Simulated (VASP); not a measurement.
# TiNb3B (Pm-3m) in VASP: single point with PBE

Aim: the single point of TiNb3B with PBE.

Everything below comes from runs of VASP 6.6.1. Logs are shortened: lines on timing, memory, paths and dates and some standing lists are left out, and cuts for length are marked.

### 1 The cell of the first run

It takes space group Pm-3m (No. 221, cubic). Conventional cell: a = 4.190 Å, b = 4.190 Å, c = 4.190 Å, α = 90.00°, β = 90.00°, γ = 90.00°. Ti (site symmetry m-3m) has 12 Nb at 2.96 Å and 8 B at 3.63 Å within 3.9 Å. Within 2.8 Å of Nb (site symmetry 4/mmm) lie 2 B at 2.09 Å. B (site symmetry m-3m) has 6 Nb at 2.09 Å within 2.8 Å.

The cell was generated, and may not be a known phase.

### 2 Single point, PBE

INCAR

```
PREC = Accurate
ENCUT = 640
EDIFF = 1E-6
ISMEAR = 0
SIGMA = 0.1
LREAL = False
LASPH = True
NELM = 300
ALGO = All
ISIF = 2
LWAVE = False
LCHARG = False
GGA = PE
NBANDS = 35
GGA_COMPAT = False
ISEARCH = 1
KPAR = 4
```

KPOINTS

```
Automatic mesh
0
Gamma
  4 4 4
```

POSCAR

```
TiNb3B
1.0
    4.1897818700      0.0000000000      0.0000000000
    0.0000000000      4.1897818700      0.0000000000
    0.0000000000      0.0000000000      4.1897818700
Ti Nb B
1 3 1
Direct
    0.0000000000      0.0000000000      0.0000000000
    0.0000000000      0.5000000000      0.5000000000
    0.5000000000      0.0000000000      0.5000000000
    0.5000000000      0.5000000000      0.0000000000
    0.5000000000      0.5000000000      0.5000000000
```

Potentials or basis: VASP PAW PBE potentials, release 64 (Ti_sv, Nb_sv, B).

Command:

```
$ cat potpaw_PBE.64/Ti_sv/POTCAR potpaw_PBE.64/Nb_sv/POTCAR potpaw_PBE.64/B/POTCAR > POTCAR
$ mpirun -np 4 vasp_std > vasp.out
```

OUTCAR:

```text
PREC = Accurate
   ENCUT = 640
   EDIFF = 1E-6
   ISMEAR = 0
   LREAL = False
   LASPH = True
   NELM = 300
   ISIF = 2
   GGA = PE

 ion  position               nearest neighbor table
   1  0.000  0.000  0.000-   2 2.96   3 2.96   4 2.96   2 2.96   3 2.96   2 2.96   4 2.96   2 2.96
                             3 2.96   4 2.96   3 2.96   4 2.96
   2  0.000  0.500  0.500-   5 2.09   5 2.09   4 2.96   1 2.96   1 2.96   4 2.96   1 2.96   3 2.96
                             1 2.96   3 2.96   4 2.96   3 2.96   4 2.96   3 2.96
   3  0.500  0.000  0.500-   5 2.09   5 2.09   4 2.96   1 2.96   1 2.96   4 2.96   2 2.96   4 2.96
                             2 2.96   4 2.96   1 2.96   2 2.96   1 2.96   2 2.96
   4  0.500  0.500  0.000-   5 2.09   5 2.09   3 2.96   1 2.96   2 2.96   3 2.96   2 2.96   1 2.96
                             3 2.96   3 2.96   1 2.96   2 2.96   2 2.96   1 2.96
   5  0.500  0.500  0.500-   2 2.09   3 2.09   4 2.09   4 2.09   3 2.09   2 2.09

  LATTYP: Found a simple cubic cell.
 ALAT       =     4.1897818700

  Lattice vectors:

 A1 = (   4.1897818700,   0.0000000000,   0.0000000000)
 A2 = (   0.0000000000,   4.1897818700,   0.0000000000)
 A3 = (   0.0000000000,   0.0000000000,   4.1897818700)

Analysis of symmetry for initial positions (statically):
=====================================================================
 Subroutine PRICEL returns:
 Original cell was already a primitive cell.

 Routine SETGRP: Setting up the symmetry group for a
 simple cubic supercell.

 Subroutine GETGRP returns: Found 48 space group operations
 (whereof 48 operations were pure point group operations)
 out of a pool of 48 trial point group operations.

The static configuration has the point symmetry O_h .

Analysis of symmetry for dynamics (positions and initial velocities):
=====================================================================
 Subroutine PRICEL returns:
 Original cell was already a primitive cell.

 Routine SETGRP: Setting up the symmetry group for a
 simple cubic supercell.

 Subroutine GETGRP returns: Found 48 space group operations
 (whereof 48 operations were pure point group operations)
 out of a pool of 48 trial point group operations.

The dynamic configuration has the point symmetry O_h .

 Subroutine INISYM returns: Found 48 space group operations
 (whereof 48 operations are pure point group operations),
 and found     1 'primitive' translations

----------------------------------------------------------------------------------------

                                     Primitive cell

  volume of cell :      73.5486

  direct lattice vectors                    reciprocal lattice vectors
     4.189781870  0.000000000  0.000000000     0.238675910  0.000000000  0.000000000
     0.000000000  4.189781870  0.000000000     0.000000000  0.238675910  0.000000000
     0.000000000  0.000000000  4.189781870     0.000000000  0.000000000  0.238675910

  length of vectors
     4.189781870  4.189781870  4.189781870     0.238675910  0.238675910  0.238675910

  position of ions in fractional coordinates (direct lattice)
     0.000000000  0.000000000  0.000000000
     0.000000000  0.500000000  0.500000000
     0.500000000  0.000000000  0.500000000
     0.500000000  0.500000000  0.000000000
     0.500000000  0.500000000  0.500000000

  ion indices of the primitive-cell ions
   primitive index   ion index
                 1           1
                 2           2
                 3           3
                 4           4
                 5           5

----------------------------------------------------------------------------------------

 KPOINTS: Automatic mesh

Automatic generation of k-mesh.
 Grid dimensions read from file:
 generate k-points for:    4    4    4

 Generating k-lattice:

  Cartesian coordinates                     Fractional coordinates (reciprocal lattice)
     0.059668977  0.000000000  0.000000000     0.250000000  0.000000000  0.000000000
     0.000000000  0.059668977  0.000000000     0.000000000  0.250000000  0.000000000
     0.000000000  0.000000000  0.059668977     0.000000000  0.000000000  0.250000000

  Length of vectors
     0.059668977  0.059668977  0.059668977

  Shift w.r.t. Gamma in fractional coordinates (k-lattice)
     0.000000000  0.000000000  0.000000000

 Subroutine IBZKPT returns following result:
 ===========================================

 Found     10 irreducible k-points:

 Following reciprocal coordinates:
            Coordinates               Weight
  0.000000  0.000000  0.000000      1.000000
  0.250000  0.000000  0.000000      6.000000
  0.500000  0.000000  0.000000      3.000000
  0.250000  0.250000  0.000000     12.000000
  0.500000  0.250000  0.000000     12.000000
  0.500000  0.500000  0.000000      3.000000
  0.250000  0.250000  0.250000      8.000000
  0.500000  0.250000  0.250000     12.000000
  0.500000  0.500000  0.250000      6.000000
  0.500000  0.500000  0.500000      1.000000
   k-points           NKPTS =     10   k-points in BZ     NKDIM =     10   number of bands    NBANDS=     35
   number of dos      NEDOS =    301   number of ions     NIONS =      5
   total plane-waves  NPLWV =  46656
   dimension x,y,z NGX =    36 NGY =   36 NGZ =   36
   dimension x,y,z NGXF=    72 NGYF=   72 NGZF=   72
   ions per type =               1   3   1
   NGX,Y,Z   is equivalent  to a cutoff of  14.28, 14.28, 14.28 a.u.
   NGXF,Y,Z  is equivalent  to a cutoff of  28.57, 28.57, 28.57 a.u.
 SYSTEM =  unknown system
   PREC   = accura    normal or accurate (medium, high low for compatibility)
   ISTART =      0    job   : 0-new  1-cont  2-samecut
   ICHARG =      2    charge: 1-file 2-atom 10-const
   ISPIN  =      1    spin polarized calculation?
   LNONCOLLINEAR =      F non collinear calculations
   LSORBIT =      F    spin-orbit coupling
   LASPH  =      T    aspherical Exc in radial PAW
   ENCUT  =  640.0 eV  47.04 Ry    6.86 a.u.   8.64  8.64  8.64*2*pi/ulx,y,z
   NELM   =    300;   NELMIN=  2; NELMDL= -5     # of ELM steps
   EDIFF  = 0.1E-05   stopping-criterion for ELM
   LREAL  =      F    real-space projection
   EDIFFG = 0.1E-04   stopping-criterion for IOM
   NSW    =      0    number of steps for IOM
   IBRION =     -1    ionic relax: 0-MD 1-quasi-New 2-CG
   NFREE  =      0    steps in history (QN), initial steepest desc. (CG)
   ISIF   =      2    stress and relaxation
   ISYM   =      2    0-nonsym 1-usesym 2-fastsym
   POTIM  = 0.5000    time-step for ionic-motion
   TEBEG  =    0.0;   TEEND  =   0.0 temperature during run
   PSTRESS=    0.0 pullay stress
   NELECT =      54.0000    total number of electrons
   NUPDOWN=      -1.0000    fix difference up-down
   EMIN   =  10.00;   EMAX   =-10.00  energy-range for DOS
   EFERMI =   0.00;   METHOD = LEGACY
   ISMEAR =     0;   SIGMA  =   0.10  broadening in eV -4-tet -1-fermi 0-gaus
   EFERMI_NEDOS =   21; number of points for ismear=-14 and -15
   IALGO  =     58    algorithm
   IMIX   =      4    mixing-type and parameters
     AMIX     =   0.40;   BMIX     =  1.00
     AMIX_MAG =   1.60;   BMIX_MAG =  1.00
  volume/ion in A,a.u.               =      14.71        99.27
  Fermi-wavevector in a.u.,A,eV,Ry     =   1.476890  2.790916 29.677063  2.181203
  Thomas-Fermi vector in A             =   2.591361
   LORBIT       =      0    0 simple, 1 ext, 2 COOP (PROOUT), +10 PAW based schemes
   GGA     = PE    functional components
   LHFCALC =     F    Hartree Fock is set to
   AEXX    =    0.0000 exact exchange contribution
   IVDW    =     0    specifies the selected vdW correction
   LEPSILON=     F    determine dielectric tensor
   LRPA    =     F    only Hartree local field effects (RPA)
 non-spin polarized calculation
 Gauss-broadening in eV      SIGMA  =   0.10
  energy-cutoff  :      640.00
  volume of cell :       73.55
 maximum number of plane-waves:      2730
 NGX is ok and might be reduce to    36

 number of electron      54.0000001 magnetization

 Free energy of the ion-electron system (eV)
  ---------------------------------------------------
  ext. energy  EPLUGINS =         0.00000000
  ---------------------------------------------------
  free energy    TOTEN  =       -43.88970581 eV

  energy without entropy =      -43.84418676  energy(sigma->0) =      -43.86694629

 E-fermi :  10.9577     XC(G=0): -12.5070

 val. band max:       10.9447228480   @ k =   0.5000   0.2500   0.0000
 cond. band min:      10.9808289936   @ k =   0.5000   0.2500   0.2500
 fundamental gap:      0.0361061456
 Fermi energy:        10.9576593724

 k-point     1 :       0.0000    0.0000    0.0000
  band No.  band energies     occupation
      1     -45.6980      2.00000
      2     -43.4054      2.00000
      3     -43.1822      2.00000
      4     -43.1822      2.00000
      5     -21.9802      2.00000
      6     -21.9802      2.00000
[... 27 lines left out ...]
     34      16.3756      0.00000
     35      16.4194      0.00000

 k-point     2 :       0.2500    0.0000    0.0000
  band No.  band energies     occupation
      1     -45.6970      2.00000
      2     -43.3782      2.00000
      3     -43.2115      2.00000
      4     -43.1819      2.00000
      5     -21.9718      2.00000
      6     -21.9718      2.00000
[... 27 lines left out ...]
     34      14.0778      0.00000
     35      14.4415      0.00000

 k-point     3 :       0.5000    0.0000    0.0000
  band No.  band energies     occupation
      1     -45.6961      2.00000
      2     -43.3339      2.00000
      3     -43.2580      2.00000
      4     -43.1816      2.00000
      5     -21.9634      2.00000
      6     -21.9634      2.00000
[... 27 lines left out ...]
     34      13.1583      0.00000
     35      14.1828      0.00000

 k-point     4 :       0.2500    0.2500    0.0000
  band No.  band energies     occupation
      1     -45.6963      2.00000
      2     -43.3537      2.00000
      3     -43.2205      2.00000
      4     -43.1986      2.00000
      5     -21.9775      2.00000
      6     -21.9644      2.00000
[... 27 lines left out ...]
     34      13.8451      0.00000
     35      14.1920      0.00000

 k-point     5 :       0.5000    0.2500    0.0000
  band No.  band energies     occupation
      1     -45.6955      2.00000
      2     -43.3117      2.00000
      3     -43.2582      2.00000
      4     -43.2040      2.00000
      5     -21.9702      2.00000
      6     -21.9669      2.00000
[... 27 lines left out ...]
     34      13.1261      0.00000
     35      14.9264      0.00000

 k-point     6 :       0.5000    0.5000    0.0000
  band No.  band energies     occupation
      1     -45.6949      2.00000
      2     -43.2584      2.00000
      3     -43.2584      2.00000
      4     -43.2575      2.00000
      5     -21.9769      2.00000
      6     -21.9769      2.00000
[... 27 lines left out ...]
     34      13.2092      0.00000
     35      13.5517      0.00000

 k-point     7 :       0.2500    0.2500    0.2500
  band No.  band energies     occupation
      1     -45.6957      2.00000
      2     -43.3330      2.00000
      3     -43.2201      2.00000
      4     -43.2201      2.00000
      5     -21.9802      2.00000
      6     -21.9802      2.00000
[... 27 lines left out ...]
     34      13.5582      0.00000
     35      13.8710      0.00000

 k-point     8 :       0.5000    0.2500    0.2500
  band No.  band energies     occupation
      1     -45.6951      2.00000
      2     -43.2958      2.00000
      3     -43.2580      2.00000
      4     -43.2196      2.00000
      5     -21.9829      2.00000
      6     -21.9786      2.00000
[... 27 lines left out ...]
     34      13.9617      0.00000
     35      14.8341      0.00000

 k-point     9 :       0.5000    0.5000    0.2500
  band No.  band energies     occupation
      1     -45.6947      2.00000
      2     -43.2579      2.00000
      3     -43.2579      2.00000
      4     -43.2574      2.00000
      5     -21.9902      2.00000
      6     -21.9902      2.00000
[... 27 lines left out ...]
     34      14.0045      0.00000
     35      14.8186      0.00000

 k-point    10 :       0.5000    0.5000    0.5000
  band No.  band energies     occupation
      1     -45.6945      2.00000
      2     -43.2574      2.00000
      3     -43.2574      2.00000
      4     -43.2574      2.00000
      5     -22.0035      2.00000
      6     -22.0035      2.00000
[... 27 lines left out ...]
     34      14.7665      0.00000
     35      14.9625      0.00000

------------------------ aborting loop because EDIFF is reached ----------------------------------------

  FORCE on cell =-STRESS in cart. coord.  units (eV):
  Direction    XX          YY          ZZ          XY          YZ          ZX
  --------------------------------------------------------------------------------------
  -------------------------------------------------------------------------------------
  Total       13.8223941     13.8223941     13.8223941      0.0000000      0.0000000     -0.0000000
  in kB      301.1061422    301.1061422    301.1061422      0.0000000      0.0000000     -0.0000000
  external PRESSURE =     301.1061422 kB  Pullay stress =       0.0000000 kB

 VOLUME and BASIS-vectors are now :
 -----------------------------------------------------------------------------
  energy-cutoff  :      640.00
  volume of cell :       73.55
      direct lattice vectors                 reciprocal lattice vectors
     4.189781870  0.000000000  0.000000000     0.238675910  0.000000000  0.000000000
     0.000000000  4.189781870  0.000000000     0.000000000  0.238675910  0.000000000
     0.000000000  0.000000000  4.189781870     0.000000000  0.000000000  0.238675910

 POSITION                                       TOTAL-FORCE (eV/Angst)
 -----------------------------------------------------------------------------------
      0.00000      0.00000      0.00000         0.000000      0.000000      0.000000
      0.00000      2.09489      2.09489         0.000000      0.000000      0.000000
      2.09489      0.00000      2.09489         0.000000      0.000000      0.000000
      2.09489      2.09489      0.00000         0.000000      0.000000      0.000000
      2.09489      2.09489      2.09489         0.000000      0.000000      0.000000
 -----------------------------------------------------------------------------------
    total drift:                                0.000000      0.000000      0.000000

  FREE ENERGIE OF THE ION-ELECTRON SYSTEM (eV)
  ---------------------------------------------------
  free  energy   TOTEN  =       -43.8897058137 eV

  energy  without entropy=      -43.8441848802  energy(sigma->0) =      -43.86694535
```

Wall time 27 s (4 MPI ranks of Intel Xeon 6975P-C (Granite Rapids), shared host); peak memory 0.23 GiB.

What came out:

```
Free energy            : -43.8897 eV
Pressure               : 30.1 GPa
Band gap on the k mesh : zero (bands 27 and 28 overlap by 1.11 eV)
```

Levels at points of the mesh, in eV from the Fermi level:
```tsv
k point	band 23	band 24	band 25	band 26	band 27	band 28	band 29	band 30	band 31	band 32
(0.00, 0.00, 0.00)	-3.12	0.34	0.34	0.34	0.82	0.82	0.82	2.44	2.44	3.82
(0.50, 0.00, 0.00)	-1.83	-1.83	-1.30	-1.30	-1.16	0.81	1.42	1.42	1.50	2.02
(0.50, 0.50, 0.00)	-1.55	-1.30	-0.95	-0.82	-0.82	-0.20	0.24	0.24	1.55	1.56
(0.50, 0.50, 0.50)	-1.23	-1.23	0.07	0.07	0.07	0.52	0.52	1.10	1.10	1.10
```

Caveat: the k points lie up to 0.37 Å⁻¹ apart, too coarse for converged energies and pressures of a metal.

The gap in the log of VASP goes by the Fermi energy; the results here count the filled bands.